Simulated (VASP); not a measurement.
# BaLiF3 (Pm-3m) in VASP: further runs

BaLiF3 is run at these levels: LDA; tasks: single point, relaxation of cell and atoms.

Program: VASP 6.6.1. These are calculated values, not measurements. Logs are shortened: lines on timing, memory, paths and dates and some standing lists are left out, and cuts for length are marked.

## (1) The cell of the first run

It takes space group Pm-3m (No. 221, cubic). The conventional cell has a = 3.888 Å, b = 3.888 Å, c = 3.888 Å, α = 90.00°, β = 90.00°, γ = 90.00°. Within 3.6 Å of Ba (site symmetry m-3m) lie 12 F at 2.75 Å and 8 Li at 3.37 Å. Li (site symmetry m-3m) has 6 F at 1.94 Å within 2.6 Å. Within 2.6 Å of F (site symmetry 4/mmm) lie 2 Li at 1.94 Å.

## (2) Single point, LDA

INCAR reads:

```
  PREC = Accurate
  ENCUT = 750
  EDIFF = 1E-6
  ISMEAR = 0
  SIGMA = 0.02
  LREAL = F
  LASPH = T
  NELM = 120
  ALGO = Normal
  ISIF = 2
  LWAVE = F
  LCHARG = F
  GGA = CA
  NBANDS = 25
  GGA_COMPAT = F
```

KPOINTS reads:

```
Automatic mesh
0
Gamma
  6 6 6
```

POSCAR reads:

```
BaLiF3
1.0
    3.8878445549      0.0000000000      0.0000000000
    0.0000000000      3.8878445549      0.0000000000
    0.0000000000      0.0000000000      3.8878445549
Ba Li F
1 1 3
Direct
    0.0000000000      0.0000000000      0.0000000000
    0.5000000000      0.5000000000      0.5000000000
    0.0000000000      0.5000000000      0.5000000000
    0.5000000000      0.5000000000      0.0000000000
    0.5000000000      0.0000000000      0.5000000000
```

Potentials or basis: VASP PAW LDA potentials, release 64 (Ba_sv, Li_sv, F).

The run is started by

```sh
cat potpaw_LDA.64/Ba_sv/POTCAR potpaw_LDA.64/Li_sv/POTCAR potpaw_LDA.64/F/POTCAR > POTCAR
mpirun -np 1 vasp_std > vasp.out
```

OUTCAR:

```text
PREC = Accurate
   ENCUT = 750
   EDIFF = 1E-6
   ISMEAR = 0
   LREAL = F
   LASPH = T
   NELM = 120
   ISIF = 2
   GGA = CA

 ion  position               nearest neighbor table
   1  0.000  0.000  0.000-   3 2.75   4 2.75   5 2.75   3 2.75   5 2.75   3 2.75   4 2.75   3 2.75
                             4 2.75   5 2.75   5 2.75   4 2.75   2 3.37   2 3.37   2 3.37   2 3.37
   2  0.500  0.500  0.500-   3 1.94   4 1.94   5 1.94   4 1.94   5 1.94   3 1.94   1 3.37   1 3.37
                             1 3.37   1 3.37   1 3.37   1 3.37   1 3.37   1 3.37
   3  0.000  0.500  0.500-   2 1.94   2 1.94   1 2.75   1 2.75   1 2.75   1 2.75
   4  0.500  0.500  0.000-   2 1.94   2 1.94   1 2.75   1 2.75   1 2.75   1 2.75
   5  0.500  0.000  0.500-   2 1.94   2 1.94   1 2.75   1 2.75   1 2.75   1 2.75

  LATTYP: Found a simple cubic cell.
 ALAT       =     3.8878445549

  Lattice vectors:

 A1 = (   3.8878445549,   0.0000000000,   0.0000000000)
 A2 = (   0.0000000000,   3.8878445549,   0.0000000000)
 A3 = (   0.0000000000,   0.0000000000,   3.8878445549)

Analysis of symmetry for initial positions (statically):
=====================================================================
 Subroutine PRICEL returns:
 Original cell was already a primitive cell.

 Routine SETGRP: Setting up the symmetry group for a
 simple cubic supercell.

 Subroutine GETGRP returns: Found 48 space group operations
 (whereof 48 operations were pure point group operations)
 out of a pool of 48 trial point group operations.

The static configuration has the point symmetry O_h .

Analysis of symmetry for dynamics (positions and initial velocities):
=====================================================================
 Subroutine PRICEL returns:
 Original cell was already a primitive cell.

 Routine SETGRP: Setting up the symmetry group for a
 simple cubic supercell.

 Subroutine GETGRP returns: Found 48 space group operations
 (whereof 48 operations were pure point group operations)
 out of a pool of 48 trial point group operations.

The dynamic configuration has the point symmetry O_h .

 Subroutine INISYM returns: Found 48 space group operations
 (whereof 48 operations are pure point group operations),
 and found     1 'primitive' translations

----------------------------------------------------------------------------------------

                                     Primitive cell

  volume of cell :      58.7661

  direct lattice vectors                    reciprocal lattice vectors
[... 90 lines left out ...]
   EDIFFG = 0.1E-04   stopping-criterion for IOM
   NSW    =      0    number of steps for IOM
   IBRION =     -1    ionic relax: 0-MD 1-quasi-New 2-CG
   NFREE  =      0    steps in history (QN), initial steepest desc. (CG)
   ISIF   =      2    stress and relaxation
   ISYM   =      2    0-nonsym 1-usesym 2-fastsym
   POTIM  = 0.5000    time-step for ionic-motion
   TEBEG  =    0.0;   TEEND  =   0.0 temperature during run
   PSTRESS=    0.0 pullay stress
   NELECT =      34.0000    total number of electrons
   NUPDOWN=      -1.0000    fix difference up-down
   EMIN   =  10.00;   EMAX   =-10.00  energy-range for DOS
   EFERMI =   0.00;   METHOD = LEGACY
   ISMEAR =     0;   SIGMA  =   0.02  broadening in eV -4-tet -1-fermi 0-gaus
   EFERMI_NEDOS =   21; number of points for ismear=-14 and -15
   IALGO  =     38    algorithm
   IMIX   =      4    mixing-type and parameters
     AMIX     =   0.40;   BMIX     =  1.00
     AMIX_MAG =   1.60;   BMIX_MAG =  1.00
  volume/ion in A,a.u.               =      11.75        79.31
  Fermi-wavevector in a.u.,A,eV,Ry     =   1.364140  2.577851 25.318778  1.860878
  Thomas-Fermi vector in A             =   2.490482
   LORBIT       =      0    0 simple, 1 ext, 2 COOP (PROOUT), +10 PAW based schemes
   GGA     = CA    functional components
   LHFCALC =     F    Hartree Fock is set to
   AEXX    =    0.0000 exact exchange contribution
   IVDW    =     0    specifies the selected vdW correction
   LEPSILON=     F    determine dielectric tensor
   LRPA    =     F    only Hartree local field effects (RPA)
 non-spin polarized calculation
 Gauss-broadening in eV      SIGMA  =   0.02
  energy-cutoff  :      750.00
  volume of cell :       58.77
 maximum number of plane-waves:      2800
 NGX is ok and might be reduce to    36

 number of electron      34.0000016 magnetization

 Free energy of the ion-electron system (eV)
  ---------------------------------------------------
  ext. energy  EPLUGINS =         0.00000000
  ---------------------------------------------------
  free energy    TOTEN  =       -29.29213096 eV

  energy without entropy =      -29.29213096  energy(sigma->0) =      -29.29213096

 E-fermi :  -0.2444     XC(G=0): -11.1239

 val. band max:       -0.3826458740   @ k =   0.0000   0.0000   0.0000
 cond. band min:       6.1922849856   @ k =   0.0000   0.0000   0.0000
 fundamental gap:      6.5749308596
 Fermi energy:        -0.2444097371

 k-point     1 :       0.0000    0.0000    0.0000
  band No.  band energies     occupation
      1     -39.9008      2.00000
      2     -23.6592      2.00000
      3     -19.7093      2.00000
      4     -19.3492      2.00000
      5     -19.3492      2.00000
      6      -8.6551      2.00000
[... 549 lines left out ...]
     24      16.2457      0.00000
     25      16.3650      0.00000

------------------------ aborting loop because EDIFF is reached ----------------------------------------

  FORCE on cell =-STRESS in cart. coord.  units (eV):
  Direction    XX          YY          ZZ          XY          YZ          ZX
  --------------------------------------------------------------------------------------
  -------------------------------------------------------------------------------------
  Total        0.4453667      0.4453667      0.4453667      0.0000000      0.0000000     -0.0000000
  in kB       12.1423196     12.1423196     12.1423196      0.0000000      0.0000000     -0.0000000
  external PRESSURE =      12.1423196 kB  Pullay stress =       0.0000000 kB

 VOLUME and BASIS-vectors are now :
 -----------------------------------------------------------------------------
  energy-cutoff  :      750.00
  volume of cell :       58.77
      direct lattice vectors                 reciprocal lattice vectors
     3.887844555  0.000000000  0.000000000     0.257211930  0.000000000  0.000000000
     0.000000000  3.887844555  0.000000000     0.000000000  0.257211930  0.000000000
     0.000000000  0.000000000  3.887844555     0.000000000  0.000000000  0.257211930

 POSITION                                       TOTAL-FORCE (eV/Angst)
 -----------------------------------------------------------------------------------
      0.00000      0.00000      0.00000         0.000000      0.000000      0.000000
      1.94392      1.94392      1.94392         0.000000      0.000000      0.000000
      0.00000      1.94392      1.94392         0.000000      0.000000      0.000000
      1.94392      1.94392      0.00000         0.000000      0.000000      0.000000
      1.94392      0.00000      1.94392         0.000000      0.000000      0.000000
 -----------------------------------------------------------------------------------
    total drift:                                0.000000      0.000000      0.000000

  FREE ENERGIE OF THE ION-ELECTRON SYSTEM (eV)
  ---------------------------------------------------
  free  energy   TOTEN  =       -29.2921309628 eV

  energy  without entropy=      -29.2921309628  energy(sigma->0) =      -29.29213096
```

OSZICAR:

```text
N       E                     dE             d eps       ncg     rms          rms(c)
DAV:   1     0.264875508598E+03    0.26488E+03   -0.23504E+04  1000   0.184E+03
DAV:   2    -0.155155834131E+02   -0.28039E+03   -0.26680E+03  1218   0.379E+02
DAV:   3    -0.304610495536E+02   -0.14945E+02   -0.14862E+02  1485   0.782E+01
DAV:   4    -0.313315344445E+02   -0.87048E+00   -0.86957E+00  1532   0.128E+01
DAV:   5    -0.313382248667E+02   -0.66904E-02   -0.66902E-02  1302   0.124E+00    0.917E+00
DAV:   6    -0.293956893769E+02    0.19425E+01   -0.58129E+00  1084   0.202E+01    0.462E+00
DAV:   7    -0.293415903425E+02    0.54099E-01   -0.44376E-01  1466   0.399E+00    0.247E+00
DAV:   8    -0.292950678717E+02    0.46522E-01   -0.99432E-02  1322   0.255E+00    0.390E-01
DAV:   9    -0.292921797160E+02    0.28882E-02   -0.15713E-02  1365   0.887E-01    0.125E-01
DAV:  10    -0.292922253166E+02   -0.45601E-04   -0.28036E-03  1155   0.370E-01    0.588E-02
DAV:  11    -0.292921300241E+02    0.95292E-04   -0.30255E-04  1205   0.138E-01    0.136E-02
DAV:  12    -0.292921316459E+02   -0.16218E-05   -0.25921E-05  1366   0.328E-02    0.678E-03
DAV:  13    -0.292921309628E+02    0.68308E-06   -0.23238E-06  1075   0.110E-02
   1 F= -.29292131E+02 E0= -.29292131E+02  d E =-.280264E-24
```

Run time: 38 s. Hardware: 1 thread of Intel Xeon (Emerald Rapids), shared host; peak memory 0.2 GiB.

What came out:

```
Free energy            : -29.2921 eV
Pressure               : 1.2 GPa
Band gap on the k mesh : 6.57 eV
```

Levels at points of the mesh, in eV from the valence-band top:
| k point | band 14 | band 15 | band 16 | band 17 | band 18 | band 19 | band 20 | band 21 |
| --- | --- | --- | --- | --- | --- | --- | --- | --- |
| (0.00, 0.00, 0.00) | -0.99 | 0.00 | 0.00 | 0.00 | 6.57 | 6.57 | 8.61 | 10.13 |
| (0.50, 0.00, 0.00) | -0.85 | -0.85 | -0.59 | -0.59 | 8.22 | 8.92 | 10.64 | 11.25 |
| (0.50, 0.50, 0.00) | -0.62 | -0.62 | -0.29 | -0.27 | 9.20 | 9.47 | 11.27 | 11.27 |
| (0.50, 0.50, 0.50) | -0.28 | -0.21 | -0.21 | -0.21 | 8.22 | 8.22 | 8.22 | 12.57 |

Caveat: spin-orbit coupling is left out, which moves the levels of the heavy elements.

## (3) Relaxation of cell and atoms, LDA

This run uses another cell than the first one, of 13.14 Å³/atom.

INCAR reads:

```
ALGO     = Normal         # electronic algorithm
EDIFF    = 1E-7           # SCF threshold, eV
EDIFFG   = -0.005         # ionic threshold
ENCUT    = 750            # plane-wave cutoff, eV
GGA      = CA             # functional
GGA_COMPAT= False        
IBRION   = 2              # ionic algorithm
ISIF     = 3              # what is computed and relaxed
ISMEAR   = 0              # smearing method
LASPH    = True           # aspherical terms in the spheres
LCHARG   = False          # write CHGCAR
LREAL    = False          # projectors in reciprocal space
LWAVE    = False          # write WAVECAR
NELM     = 120            # most SCF steps
NELMIN   = 4            
NSW      = 70             # ionic steps
PREC     = Accurate       # precision mode
SIGMA    = 0.02           # smearing width, eV
```

KPOINTS reads:

```
k-points
0
Gamma
  6 6 6
```

Changes to POSCAR since step 2:

```diff
@@ -2,5 +2,5 @@
 1.0
-    3.8878445549      0.0000000000      0.0000000000
-    0.0000000000      3.8878445549      0.0000000000
-    0.0000000000      0.0000000000      3.8878445549
+    4.0347118216      0.0000000000      0.0000000000
+    0.0000000000      4.0347118216      0.0000000000
+    0.0000000000      0.0000000000      4.0347118216
 Ba Li F
```

Potentials or basis: VASP PAW LDA potentials, release 64 (Ba_sv, Li_sv, F).

The run is started by

```sh
cat potpaw_LDA.64/Ba_sv/POTCAR potpaw_LDA.64/Li_sv/POTCAR potpaw_LDA.64/F/POTCAR > POTCAR
mpirun -np 1 vasp_std > vasp.out
```

It took 2.5 min on 1 thread of Intel Xeon (Emerald Rapids), shared host; peak memory 0.21 GiB.

It converged, with:

```
Free energy                           : -29.3076 eV
Relaxed volume                        : 11.92 Å³/atom
Relaxed cell                          : a = 3.906 Å, b = 3.906 Å, c = 3.906 Å, α = 90.00°, β = 90.00°, γ = 90.00°
Space group after relaxing (to 0.1 Å) : Pm-3m (No. 221)
Energy gained by relaxing             : 30.4 meV/atom
Ionic steps                           : 3
Pressure after relaxing               : 0.0 GPa
Band gap on the k mesh                : 6.56 eV
```

The path:
```
step  energy change (eV)  largest force (eV/Å)  pressure (GPa)  volume (Å³)
   1              0.0000                0.0000           -7.31        65.68
   2             -0.1506                0.0000           -0.85        60.15
   3             -0.1521                0.0000            0.01        59.61
```

Final structure:
```yaml
crystal:
  lattice:
    - [3.90645, 0.00000, 0.00000]
    - [0.00000, 3.90645, 0.00000]
    - [0.00000, 0.00000, 3.90645]
  atoms:
    - { symbol: Ba, position: [0.00000, 0.00000, 0.00000] }
    - { symbol: Li, position: [0.50000, 0.50000, 0.50000] }
    - { symbol: F, position: [0.00000, 0.50000, 0.50000] }
    - { symbol: F, position: [0.50000, 0.50000, 0.00000] }
    - { symbol: F, position: [0.50000, 0.00000, 0.50000] }
```

Levels at points of the mesh, in eV from the valence-band top:
| k point | band 14 | band 15 | band 16 | band 17 | band 18 | band 19 | band 20 | band 21 |
| --- | --- | --- | --- | --- | --- | --- | --- | --- |
| (0.00, 0.00, 0.00) | -0.95 | 0.00 | 0.00 | 0.00 | 6.56 | 6.56 | 8.47 | 10.07 |
| (0.50, 0.00, 0.00) | -0.84 | -0.84 | -0.56 | -0.56 | 8.17 | 8.84 | 10.57 | 11.15 |
| (0.50, 0.50, 0.00) | -0.62 | -0.62 | -0.27 | -0.25 | 9.12 | 9.40 | 11.16 | 11.16 |
| (0.50, 0.50, 0.50) | -0.26 | -0.19 | -0.19 | -0.19 | 8.16 | 8.16 | 8.16 | 12.45 |

Caveat: spin-orbit coupling is left out, which moves the levels of the heavy elements.
